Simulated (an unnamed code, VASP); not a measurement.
# Sn: VASP beside the unnamed code

```
Sn
1.0
     2.98133   -3.53252    0.00000
     2.98133    3.53252    0.00000
     0.00000    0.00000    5.53562
Sn
4
Direct
  0.04711 0.95289 0.75000
  0.54711 0.45289 0.25000
  0.95289 0.04711 0.25000
  0.45289 0.54711 0.75000
```

Alike in both runs: functional LDA; k mesh 6 × 6 × 2; occupations gaussian, width 0.1 eV; no spin polarisation.

The unnamed code relaxed the structure, and its values are those at the end. VASP's run is a single point on that final structure, the one shown.

```csv
,VASP,unnamed code
version,VASP 6.6.1,unnamed code
potentials or method,"VASP PAW LDA potentials, release 64 (Sn_d)","scalar-relativistic, plane waves, PAW"
plane-wave cutoff (eV),520,420
valence electrons in the cell,56,56
```

```csv
,VASP,unnamed code,unnamed code less VASP
gap on the k mesh at the Fermi level (eV),none,none,-
pressure (GPa),-0.1,-0.1,+0.01
rms of the force components (eV/Å),0.010,0.011,+0.0013
```

LDA's correlation is that of Perdew and Zunger in VASP and of Perdew and Wang (1992) in the unnamed code. A gap of «none» marks a metal or a gap that the smearing closes. The unnamed code's warnings: structure snapped to symmetry.

The k mesh is coarse, so the values compare programs but aren't converged.

How long it took:

|  | VASP | unnamed code |
| --- | --- | --- |
| wall time | not given | 6.0 min |
| run on | 1 core | 1 thread |
| processor | Intel Xeon 6975P-C (Granite Rapids) | Intel Xeon at 2.5 GHz (Skylake/Cascade Lake) |
| launch command | `mpirun -np 1 vasp_std > vasp.out` | `dft run input.yaml --threads 1 --pin off --max-ram 2560MiB --backend cpu --events-out ev --progress --plain --runs-dir out` |

Each run was timed once on a host shared with other jobs, which can slow it. The unnamed code's time covers its whole relaxation, of 28 steps. The unnamed code was a development build. These times show the scale of the cost.
